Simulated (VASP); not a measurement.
Here is a VASP 6.6.1 calculation.

Contents of POSCAR:

```
C
1.0
    2.4230316604      0.0000000000      0.0000000000
   -1.2115158302      2.0984061380      0.0000000000
    0.0000000000      0.0000000000     23.8077854214
C
4
Direct
    0.0000000000      0.0000000000      0.5704690000
    0.0000000000      0.0000000000      0.4295310000
    0.3333333333      0.6666666667      0.4295250000
    0.6666666667      0.3333333333      0.5704750000
```

INCAR.step1

```
SYSTEM = C
ALGO = Normal
EDIFF = 1E-5
ENCUT = 660
GGA = PE
GGA_COMPAT = .FALSE.
ISMEAR = 1
LASPH = .TRUE.
LCHARG = .FALSE.
LREAL = .FALSE.
LWAVE = .TRUE.
NBANDS = 16
NELM = 120
PREC = Accurate
SIGMA = 0.1
```

File INCAR.step2:

```
SYSTEM = C
ALGO = Normal
EDIFF = 1E-6
ENCUT = 660
GGA_COMPAT = .FALSE.
ISIF = 2
ISMEAR = 1
ISTART = 1
LASPH = .TRUE.
LCHARG = .FALSE.
LMIXTAU = .TRUE.
LREAL = .FALSE.
LWAVE = .FALSE.
METAGGA = R2SCAN
NBANDS = 16
NELM = 120
PREC = Accurate
SIGMA = 0.1
```

Contents of KPOINTS:

```
k-points
0
G
  11 11 1
  0 0 0
```

Potentials or basis: VASP PAW PBE potentials, release 64 (C).

Run with:

```console
$ cat potpaw_PBE.64/C/POTCAR > POTCAR
$ cp INCAR.step1 INCAR
$ mpirun -np 1 vasp_std > vasp.out
$ cp INCAR.step2 INCAR
$ mpirun -np 1 vasp_std > vasp.out
```

Question: What does it give for the largest force?

Answer: 0.022 eV/Å.

Forces in eV/Å, atoms in the order of the input:
```
C    0.000  0.000  0.022
C    0.000  0.000 -0.022
C    0.000  0.000 -0.021
C    0.000  0.000  0.021
```

Caveat: there is no dipole correction, which matters where the two faces differ; the PAW data sets were made with another functional, which shifts forces and pressure a little.

Time and hardware: the r2SCAN single point behind this (4 atoms in its input) took 5.2 min on one MPI rank of Intel Xeon (Emerald Rapids). The host was shared with other jobs.
